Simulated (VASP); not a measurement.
A run of VASP 6.6.1 is set up as follows.

INCAR

```
PREC = Accurate
ENCUT = 520
EDIFF = 1E-6
ISMEAR = 0
SIGMA = 0.1
LREAL = F
LASPH = T
NELM = 80
ALGO = Normal
ISIF = 2
LWAVE = F
LCHARG = T
GGA = PE
LELF = T
LVHAR = T
NBANDS = 24
```

KPOINTS

```
Automatic mesh
0
Gamma
  16 16 10
```

Contents of POSCAR:

```
NiO
1.0
    2.9027294984      0.0000000000      0.0000000000
    0.0000000000      2.9027294984      0.0000000000
    0.0000000000      0.0000000000      5.0483548485
Ni O
2 2
Direct
    0.0000000000      0.5000000000      0.5000000000
    0.5000000000      0.0000000000      0.0000000000
    0.0000000000      0.0000000000      0.2500000000
    0.0000000000      0.0000000000      0.7500000000
```

Potentials or basis: VASP PAW PBE potentials, release 64 (Ni, O).

Command:

```sh
$ cat potpaw_PBE.64/Ni/POTCAR potpaw_PBE.64/O/POTCAR > POTCAR
$ mpirun -np 1 vasp_std > vasp.out
```

Problem. Estimate the band gap on the k mesh.

Solution. Zero (band 16 reaches 6.02 eV, above the bottom of band 17 at 5.67 eV).

Problem. Estimate the pressure.

Solution. -8.7 GPa.

Stress tensor (GPa, compression positive):
```
-8.80  0.00  0.00
 0.00 -8.80  0.00
 0.00  0.00 -8.51
```

Caveat: the run has no spin polarisation; semilocal functionals often make such compounds metallic where correlation or magnetic order opens a gap, which also shifts bond lengths. Spin polarisation is off, so any magnetic state and its effect on volume and gap are missing.

The PBE single point behind this (4 atoms in its input) took 79 s on one MPI rank of Intel Xeon 6975P-C (Granite Rapids). The host was shared with other jobs.
